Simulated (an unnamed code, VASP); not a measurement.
**One calculation of Al2Cu, two programs**

File INCAR:

```
SYSTEM = Al2Cu
ALGO = Fast
EDIFF = 1E-7
ENCUT = 520
GGA = PE
ISIF = 2
ISMEAR = 0
LASPH = .TRUE.
LCHARG = .FALSE.
LREAL = .FALSE.
LWAVE = .FALSE.
NBANDS = 26
NELM = 100
PREC = Accurate
SIGMA = 0.15
```

File KPOINTS:

```
k-points
0
G
  10 10 10
  0 0 0
```

The input POSCAR:

```
Al2Cu
1.0
   -3.1169500000      3.1169500000      2.4168500000
    3.1169500000     -3.1169500000      2.4168500000
    3.1169500000      3.1169500000     -2.4168500000
Al Cu
4 2
Direct
    0.1587211657      0.6587211657      0.8174423314
    0.6587211657      0.8412788343      0.5000000000
    0.8412788343      0.3412788343      0.1825576686
    0.3412788343      0.1587211657      0.5000000000
    0.7500000000      0.7500000000      0.0000000000
    0.2500000000      0.2500000000      0.0000000000
```

Input for the unnamed code:

```yaml
crystal:
  lattice:
    - [-3.11695, 3.11695, 2.41685]
    - [3.11695, -3.11695, 2.41685]
    - [3.11695, 3.11695, -2.41685]
  atoms:
    - { symbol: Al, position: [0.1587211657, 0.6587211657, 0.8174423314] }
    - { symbol: Al, position: [0.6587211657, 0.8412788343, 0.5] }
    - { symbol: Al, position: [0.8412788343, 0.3412788343, 0.1825576686] }
    - { symbol: Al, position: [0.3412788343, 0.1587211657, 0.5] }
    - { symbol: Cu, position: [0.75, 0.75, 0.0] }
    - { symbol: Cu, position: [0.25, 0.25, 0.0] }
basis:
  ecutwfc: 520.0
kpoints:
  mp_grid: { grid: [10, 10, 10] }
hamiltonian:
  xc: pbe
  pseudopotentials: { kind: paw, paw: { folder: soft_1 } }
scf:
  occupations: { method: gaussian, width: 0.15 }
output:
  forces: true
  stress: true
  eigenvalues: true
```

Alike in both runs: task single point; functional PBE; k mesh 10 × 10 × 10; occupations gaussian, width 0.15 eV; no spin polarisation.

```csv
,VASP,unnamed code
version,VASP 6.6.1,unnamed code
potentials or method,"VASP PAW PBE potentials, release 64 (Al, Cu)","scalar-relativistic, plane waves, PAW"
plane-wave cutoff (eV),520,520
valence electrons in the cell,34,50
```

```tsv
	VASP	unnamed code	unnamed code less VASP
gap on the k mesh at the Fermi level (eV)	none	none	-
pressure (GPa)	-4.1	-4.3	-0.21
traceless stress, the component that is largest in VASP (GPa)	3.23	3.21	-0.015
rms of the force components (eV/Å)	0.034	0.032	-0.0018
```

Atom by atom the forces differ by 0.002 eV/Å (rms over components). A gap of «none» marks a metal or a gap that the smearing closes. VASP's potentials hold 34 valence electrons a cell and the unnamed code's 50, so a difference there can come from the potentials and not from the codes.

Cost of the runs:

|  | unnamed code | VASP |
| --- | --- | --- |
| wall time | 3.9 s | not given |
| run on | 4 threads | 1 core |
| processor | Intel Xeon 6975P-C (Granite Rapids) | Intel Xeon 6975P-C (Granite Rapids) |
| launch command | `dft run input.yaml --threads 4 --pin off --max-ram 8192MiB --backend cpu --events-out ev --progress --plain --runs-dir out` | `mpirun -np 1 vasp_std > vasp.out` |

Each time is that of a single run on a host shared with other jobs, which can slow it. A run may also have computed things that aren't shown. The unnamed code was a development build. These times show the scale of the cost.
